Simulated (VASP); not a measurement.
Write the native input for VASP 6.6.1 that does the following.

```
Task                   : relaxation of cell and atoms
Functional             : PBE
Potentials or basis    : VASP PAW PBE potentials, release 64 (Zn, Cu)
Cutoff                 : 600 eV
k mesh                 : 6 × 6 × 6
Occupations            : gaussian, width 0.1 eV
Spin                   : no spin polarisation
Dipole correction      : no
Further INCAR settings : ALGO = Normal; EDIFF = 1e-07; IBRION = 2; EDIFFG = -0.04; NSW = 90; ISIF = 3
```

The structure of Zn3Cu lies in POSCAR:

```
Zn3Cu
1.0
   -2.4350835500      2.4350835500      2.4350835500
    2.4350835500     -2.4350835500      2.4350835500
    2.4350835500      2.4350835500     -2.4350835500
Zn Cu
3 1
Direct
    0.0000000000      0.5000000000      0.5000000000
    0.5000000000      0.0000000000      0.5000000000
    0.5000000000      0.5000000000      0.0000000000
    0.0000000000      0.0000000000      0.0000000000
```

The cell was built from a structure type or drawn by symmetry, and may not be a known phase.

The input as run:

INCAR

```
SYSTEM = Zn3Cu
PREC     = Accurate       ! precision mode
ENCUT    = 600            ! plane-wave cutoff, eV
EDIFF    = 1E-7           ! SCF threshold, eV
ISMEAR   = 0              ! smearing method
SIGMA    = 0.1            ! smearing width, eV
LREAL    = .False.        ! projectors in reciprocal space
LASPH    = .True.         ! aspherical terms in the spheres
NELM     = 120            ! most SCF steps
ALGO     = Normal         ! electronic algorithm
ISIF     = 3              ! what is computed and relaxed
LWAVE    = .False.        ! write WAVECAR
LCHARG   = .False.        ! write CHGCAR
GGA      = PE             ! functional
IBRION   = 2              ! ionic algorithm
NSW      = 90             ! ionic steps
EDIFFG   = -0.04          ! ionic threshold
GGA_COMPAT= .False.      
NELMIN   = 4
```

KPOINTS

```
Automatic mesh
0
Gamma
  6 6 6
  0 0 0
```

Potentials or basis: VASP PAW PBE potentials, release 64 (Zn, Cu).

Launch:

```console
$ cat potpaw_PBE.64/Zn/POTCAR potpaw_PBE.64/Cu/POTCAR > POTCAR
$ mpirun -np 1 vasp_std > vasp.out
```

Results of the run:

| Item | Value |
| --- | --- |
| Relaxed volume | 16.81 Å³/atom |
| Relaxed cell | a = 4.437 Å, b = 4.437 Å, c = 4.437 Å, α = 109.47°, β = 109.47°, γ = 109.47° |
| Space group after relaxing (to 0.1 Å) | Im-3m (No. 229) |
| Energy gained by relaxing | 87.7 meV/atom |
| Ionic steps | 3 |
| Pressure after relaxing | 0.1 GPa |
| Band gap on the k mesh | zero (an odd number of electrons rules out a gap without spin polarisation) |

Caveat: the volume moved by over 15 % at a fixed basis, so the end points are rough.

Run time: 62 s on 1 thread of Intel(R) Xeon(R) 6975P-C (Granite Rapids), with other jobs on the host, peak memory 0.21 GiB.
